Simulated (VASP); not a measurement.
# CoPdO2 (R-3m) in VASP: single point with PBE

Aim: the single point of CoPdO2 with PBE.

All numbers are computed with VASP 6.6.1; they aren't measurements. Logs are shortened: lines on timing, memory, paths and dates and some standing lists are left out, and cuts for length are marked.

**1. The cell of the first run**

Symmetry: R-3m, No. 166, trigonal system. Conventional cell: a = 2.862 Å, b = 2.862 Å, c = 17.835 Å, α = 90.00°, β = 90.00°, γ = 120.00°. Within 2.5 Å of Co (site symmetry -3m) lie 6 O at 1.91 Å. Pd (site symmetry -3m) has 2 O at 2.01 Å within 2.7 Å. O (site symmetry 3m) has 3 Co at 1.91 Å and 1 Pd at 2.01 Å and 3 O at 2.53 Å within 2.6 Å.

**2. Single point, PBE**

File INCAR:

```
SYSTEM = CoPdO2
PREC = Accurate ; ENCUT = 520
EDIFF = 1E-7 ; ISMEAR = 0
SIGMA = 0.1 ; LREAL = .False.
LASPH = .True. ; NELM = 80
ALGO = Normal ; ISIF = 2
LWAVE = .False. ; LCHARG = .False.
GGA = PE ; NBANDS = 24
```

File KPOINTS:

```
regular mesh
0
Gamma
  18 18 18
  0 0 0
```

File POSCAR:

```
CoPdO2
1.0
    1.4311111854      0.8262524280      5.9451104977
   -1.4311111854      0.8262524280      5.9451104977
    0.0000000000     -1.6525048565      5.9451104976
Co Pd O
1 1 2
Direct
    0.5000000000      0.5000000000      0.5000000000
    0.0000000000      0.0000000000      0.0000000000
    0.8871589805      0.8871589805      0.8871589805
    0.1128410195      0.1128410195      0.1128410195
```

Potentials or basis: VASP PAW PBE potentials, release 64 (Co, Pd, O).

On the command line:

```console
> cat potpaw_PBE.64/Co/POTCAR potpaw_PBE.64/Pd/POTCAR potpaw_PBE.64/O/POTCAR > POTCAR
> mpirun -np 1 vasp_std > vasp.out
```

OUTCAR:

```text
SYSTEM = CoPdO2
   PREC = Accurate
   ENCUT = 520
   EDIFF = 1E-7
   ISMEAR = 0
   LREAL = .False.
   LASPH = .True.
   NELM = 80
   ISIF = 2
   GGA = PE

 ion  position               nearest neighbor table
   1  0.500  0.500  0.500-   4 1.91   4 1.91   3 1.91   3 1.91   4 1.91   3 1.91
   2  0.000  0.000  0.000-   3 2.01   4 2.01
   3  0.887  0.887  0.887-   1 1.91   1 1.91   1 1.91   2 2.01
   4  0.113  0.113  0.113-   1 1.91   1 1.91   1 1.91   2 2.01

  LATTYP: Found a trigonal (rhomboedric) cell.
 ALAT       =     6.1705033125
 COS(alpha) =     0.8924190021

  Lattice vectors:

 A1 = (   1.4311111854,   0.8262524280,   5.9451104977)
 A2 = (  -1.4311111854,   0.8262524280,   5.9451104977)
 A3 = (   0.0000000000,  -1.6525048565,   5.9451104976)

Analysis of symmetry for initial positions (statically):
=====================================================================
 Subroutine PRICEL returns:
 Original cell was already a primitive cell.

 Routine SETGRP: Setting up the symmetry group for a
 trigonal (rhombohedral) supercell.

 Subroutine GETGRP returns: Found 12 space group operations
 (whereof 12 operations were pure point group operations)
 out of a pool of 12 trial point group operations.

The static configuration has the point symmetry D_3d.

Analysis of symmetry for dynamics (positions and initial velocities):
=====================================================================
 Subroutine PRICEL returns:
 Original cell was already a primitive cell.

 Routine SETGRP: Setting up the symmetry group for a
 trigonal (rhombohedral) supercell.

 Subroutine GETGRP returns: Found 12 space group operations
 (whereof 12 operations were pure point group operations)
 out of a pool of 12 trial point group operations.

The dynamic configuration has the point symmetry D_3d.

 Subroutine INISYM returns: Found 12 space group operations
 (whereof 12 operations are pure point group operations),
 and found     1 'primitive' translations

----------------------------------------------------------------------------------------

                                     Primitive cell

  volume of cell :      42.1791

  direct lattice vectors                    reciprocal lattice vectors
     1.431111185  0.826252428  5.945110498     0.349378864  0.201713981  0.056068484
    -1.431111185  0.826252428  5.945110498    -0.349378864  0.201713981  0.056068484
     0.000000000 -1.652504857  5.945110498     0.000000000 -0.403427962  0.056068484

  length of vectors
     6.170503313  6.170503313  6.170503312     0.407305531  0.407305531  0.407305531

  position of ions in fractional coordinates (direct lattice)
     0.500000000  0.500000000  0.500000000
     0.000000000  0.000000000  0.000000000
     0.887158980  0.887158980  0.887158980
     0.112841020  0.112841020  0.112841020

  ion indices of the primitive-cell ions
   primitive index   ion index
                 1           1
                 2           2
                 3           3
                 4           4

----------------------------------------------------------------------------------------

 KPOINTS: regular mesh

Automatic generation of k-mesh.
 Grid dimensions read from file:
 generate k-points for:   18   18   18

 Generating k-lattice:

  Cartesian coordinates                     Fractional coordinates (reciprocal lattice)
     0.019409937  0.011206332  0.003114916     0.055555556 -0.000000000  0.000000000
    -0.019409937  0.011206332  0.003114916    -0.000000000  0.055555556  0.000000000
     0.000000000 -0.022412665  0.003114916     0.000000000  0.000000000  0.055555556

  Length of vectors
     0.022628085  0.022628085  0.022628085

  Shift w.r.t. Gamma in fractional coordinates (k-lattice)
     0.000000000  0.000000000  0.000000000

 Subroutine IBZKPT returns following result:
 ===========================================

 Found    580 irreducible k-points:

 Following reciprocal coordinates:
            Coordinates               Weight
  0.000000  0.000000  0.000000      1.000000
  0.055556  0.000000  0.000000      6.000000
  0.111111  0.000000  0.000000      6.000000
  0.166667  0.000000  0.000000      6.000000
  0.222222  0.000000  0.000000      6.000000
  0.277778  0.000000  0.000000      6.000000
[... 16 lines left out ...]
 -0.277778  0.055556 -0.000000     12.000000
 -0.222222  0.055556 -0.000000     12.000000
 [... further k-points ...]
   k-points           NKPTS =    580   k-points in BZ     NKDIM =    580   number of bands    NBANDS=     24
   number of dos      NEDOS =    301   number of ions     NIONS =      4
   total plane-waves  NPLWV = 110592
   dimension x,y,z NGX =    48 NGY =   48 NGZ =   48
   dimension x,y,z NGXF=    96 NGYF=   96 NGZF=   96
   ions per type =               1   1   2
   NGX,Y,Z   is equivalent  to a cutoff of  12.93, 12.93, 12.93 a.u.
   NGXF,Y,Z  is equivalent  to a cutoff of  25.86, 25.86, 25.86 a.u.
 SYSTEM =  CoPdO2
   PREC   = accura    normal or accurate (medium, high low for compatibility)
   ISTART =      0    job   : 0-new  1-cont  2-samecut
   ICHARG =      2    charge: 1-file 2-atom 10-const
   ISPIN  =      1    spin polarized calculation?
   LNONCOLLINEAR =      F non collinear calculations
   LSORBIT =      F    spin-orbit coupling
   LASPH  =      T    aspherical Exc in radial PAW
   ENCUT  =  520.0 eV  38.22 Ry    6.18 a.u.  11.47 11.47 11.47*2*pi/ulx,y,z
   NELM   =     80;   NELMIN=  2; NELMDL= -5     # of ELM steps
   EDIFF  = 0.1E-06   stopping-criterion for ELM
   LREAL  =      F    real-space projection
   EDIFFG = 0.1E-05   stopping-criterion for IOM
   NSW    =      0    number of steps for IOM
   IBRION =     -1    ionic relax: 0-MD 1-quasi-New 2-CG
   NFREE  =      0    steps in history (QN), initial steepest desc. (CG)
   ISIF   =      2    stress and relaxation
   ISYM   =      2    0-nonsym 1-usesym 2-fastsym
   POTIM  = 0.5000    time-step for ionic-motion
   TEBEG  =    0.0;   TEEND  =   0.0 temperature during run
   PSTRESS=    0.0 pullay stress
   NELECT =      31.0000    total number of electrons
   NUPDOWN=      -1.0000    fix difference up-down
   EMIN   =  10.00;   EMAX   =-10.00  energy-range for DOS
   EFERMI =   0.00;   METHOD = LEGACY
   ISMEAR =     0;   SIGMA  =   0.10  broadening in eV -4-tet -1-fermi 0-gaus
   EFERMI_NEDOS =   21; number of points for ismear=-14 and -15
   IALGO  =     38    algorithm
   IMIX   =      4    mixing-type and parameters
     AMIX     =   0.40;   BMIX     =  1.00
     AMIX_MAG =   1.60;   BMIX_MAG =  1.00
  volume/ion in A,a.u.               =      10.54        71.16
  Fermi-wavevector in a.u.,A,eV,Ry     =   1.477394  2.791870 29.697336  2.182693
  Thomas-Fermi vector in A             =   2.591803
   LORBIT       =      0    0 simple, 1 ext, 2 COOP (PROOUT), +10 PAW based schemes
   GGA     = PE    functional components
   LHFCALC =     F    Hartree Fock is set to
   AEXX    =    0.0000 exact exchange contribution
   IVDW    =     0    specifies the selected vdW correction
   LEPSILON=     F    determine dielectric tensor
   LRPA    =     F    only Hartree local field effects (RPA)
 non-spin polarized calculation
 Gauss-broadening in eV      SIGMA  =   0.10
  energy-cutoff  :      520.00
  volume of cell :       42.18
 maximum number of plane-waves:      1168
 NGX is ok and might be reduce to    48
   NGX = 23   NGY = 23   NGZ = 23

 number of electron      31.0000001 magnetization

 Free energy of the ion-electron system (eV)
  ---------------------------------------------------
  ext. energy  EPLUGINS =         0.00000000
  ---------------------------------------------------
  free energy    TOTEN  =       -25.60314449 eV

  energy without entropy =      -25.59871075  energy(sigma->0) =      -25.60092762

 E-fermi :   7.4789     XC(G=0): -12.3253

 val. band max:        7.4768164744   @ k =   0.5000   0.1111   0.1111
 cond. band min:       7.4817832967   @ k =  -0.3333  -0.3333   0.2778
 fundamental gap:      0.0049668223
 Fermi energy:         7.4788838775

 k-point     1 :       0.0000    0.0000    0.0000
  band No.  band energies     occupation
      1     -13.3085      2.00000
      2     -11.4499      2.00000
      3      -0.8539      2.00000
      4       1.5133      2.00000
      5       1.5133      2.00000
      6       2.5961      2.00000
[... 16 lines left out ...]
     23      24.7751      0.00000
     24      25.1930      0.00000

 k-point     2 :       0.0556    0.0000    0.0000
  band No.  band energies     occupation
      1     -13.2737      2.00000
      2     -11.4480      2.00000
      3      -0.8147      2.00000
      4       1.4237      2.00000
      5       1.5320      2.00000
      6       2.6579      2.00000
[... 16 lines left out ...]
     23      24.6561      0.00000
     24      24.7983      0.00000

 k-point     3 :       0.1111    0.0000    0.0000
  band No.  band energies     occupation
      1     -13.1725      2.00000
      2     -11.4432      2.00000
      3      -0.7011      2.00000
      4       1.2087      2.00000
      5       1.5860      2.00000
      6       2.8070      2.00000
[... 16 lines left out ...]
     23      23.8800      0.00000
     24      24.2115      0.00000

 k-point     4 :       0.1667    0.0000    0.0000
  band No.  band energies     occupation
      1     -13.0121      2.00000
      2     -11.4374      2.00000
      3      -0.5259      2.00000
      4       0.9578      2.00000
      5       1.6695      2.00000
      6       2.8338      2.00000
[... 16 lines left out ...]
     23      22.8814      0.00000
     24      23.2774      0.00000

 k-point     5 :       0.2222    0.0000    0.0000
  band No.  band energies     occupation
      1     -12.8048      2.00000
      2     -11.4344      2.00000
      3      -0.3111      2.00000
      4       0.7269      2.00000
      5       1.7732      2.00000
      6       2.4365      2.00000
[... 16 lines left out ...]
     23      21.8953      0.00000
     24      22.2498      0.00000

 k-point     6 :       0.2778    0.0000    0.0000
  band No.  band energies     occupation
      1     -12.5679      2.00000
      2     -11.4387      2.00000
      3      -0.0916      2.00000
      4       0.5321      2.00000
      5       1.8853      2.00000
      6       1.9325      2.00000
[... 16 lines left out ...]
     23      21.4219      0.00000
     24      22.3677      0.00000
[... 379 lines left out ...]
 k-point    21 :      -0.3889    0.0556   -0.0000
  band No.  band energies     occupation
      1     -11.9915      2.00000
      2     -11.5052      2.00000
      3      -0.0099      2.00000
      4       0.2848      2.00000
      5       1.5476      2.00000
      6       2.0959      2.00000
[... 16 lines left out ...]
     23      20.6974      0.00000
     24      22.2938      0.00000

 k-point    22 :      -0.3333    0.0556    0.0000
  band No.  band energies     occupation
      1     -12.1998      2.00000
      2     -11.4593      2.00000
      3       0.0878      2.00000
      4       0.3056      2.00000
      5       1.5061      2.00000
      6       2.0222      2.00000
[... 16 lines left out ...]
     23      20.7978      0.00000
     24      22.7117      0.00000

 k-point    23 :      -0.2778    0.0556   -0.0000
  band No.  band energies     occupation
      1     -12.4355      2.00000
      2     -11.4349      2.00000
      3      -0.0149      2.00000
      4       0.4542      2.00000
      5       1.6847      2.00000
      6       1.9641      2.00000
[... 16 lines left out ...]
     23      21.1134      0.00000
     24      22.7507      0.00000

 k-point    24 :      -0.2222    0.0556   -0.0000
  band No.  band energies     occupation
      1     -12.6748      2.00000
      2     -11.4264      2.00000
      3      -0.2095      2.00000
      4       0.6256      2.00000
      5       1.7806      2.00000
      6       2.2032      2.00000
[... 16 lines left out ...]
     23      21.6554      0.00000
     24      22.1020      0.00000

 [... further k-points ...]

------------------------ aborting loop because EDIFF is reached ----------------------------------------

  FORCE on cell =-STRESS in cart. coord.  units (eV):
  Direction    XX          YY          ZZ          XY          YZ          ZX
  --------------------------------------------------------------------------------------
  -------------------------------------------------------------------------------------
  Total       -0.0023585     -0.0023585     -0.0317485      0.0000000      0.0000000      0.0000000
  in kB       -0.0895876     -0.0895876     -1.2059710      0.0000000      0.0000000      0.0000000
  external PRESSURE =      -0.4617154 kB  Pullay stress =       0.0000000 kB

 VOLUME and BASIS-vectors are now :
 -----------------------------------------------------------------------------
  energy-cutoff  :      520.00
  volume of cell :       42.18
      direct lattice vectors                 reciprocal lattice vectors
     1.431111185  0.826252428  5.945110498     0.349378864  0.201713981  0.056068484
    -1.431111185  0.826252428  5.945110498    -0.349378864  0.201713981  0.056068484
     0.000000000 -1.652504857  5.945110498     0.000000000 -0.403427962  0.056068484

 POSITION                                       TOTAL-FORCE (eV/Angst)
 -----------------------------------------------------------------------------------
      0.00000     -0.00000      8.91767         0.000000     -0.000000     -0.000000
      0.00000      0.00000      0.00000         0.000000     -0.000000     -0.000000
      0.00000     -0.00000     15.82277         0.000000     -0.000000      0.051519
      0.00000     -0.00000      2.01256         0.000000      0.000000     -0.051519
 -----------------------------------------------------------------------------------
    total drift:                               -0.000000     -0.000000      0.000000

  FREE ENERGIE OF THE ION-ELECTRON SYSTEM (eV)
  ---------------------------------------------------
  free  energy   TOTEN  =       -25.6031444936 eV

  energy  without entropy=      -25.5987107489  energy(sigma->0) =      -25.60092762
```

Run time: 37 min. Hardware: 1 thread of Intel Xeon Platinum 8259CL at 2.50GHz (Skylake/Cascade Lake), shared host; peak memory 0.8 GiB.

What came out:

| Quantity | Value |
| --- | --- |
| Free energy | -25.6031 eV |
| Pressure | 0.0 GPa |
| Largest force | 0.052 eV/Å |
| Band gap on the k mesh | zero (an odd number of electrons rules out a gap without spin polarisation) |

Forces in eV/Å, atoms in the order of the input:
```
Co   0.000  0.000  0.000
Pd   0.000  0.000  0.000
O    0.000  0.000  0.052
O    0.000  0.000 -0.052
```

Levels at points of the mesh, in eV from the Fermi level:
```tsv
k point	band 14	band 15	band 16	band 17	band 18	band 19
(0.00, 0.00, 0.00)	-1.40	-1.40	-0.93	2.08	2.08	2.88
(0.50, 0.00, 0.00)	-0.74	-0.31	0.79	1.29	1.67	3.54
(0.50, 0.50, 0.00)	-0.81	-0.31	0.15	1.97	2.03	3.57
(0.50, 0.50, 0.50)	-0.74	-0.74	-0.48	1.79	1.79	4.07
```

Caveat: an odd number of electrons without spin polarisation forces a metal; a magnetic or distorted state may lie lower; the run has no spin polarisation; semilocal functionals often make such compounds metallic where correlation or magnetic order opens a gap, which also shifts bond lengths.
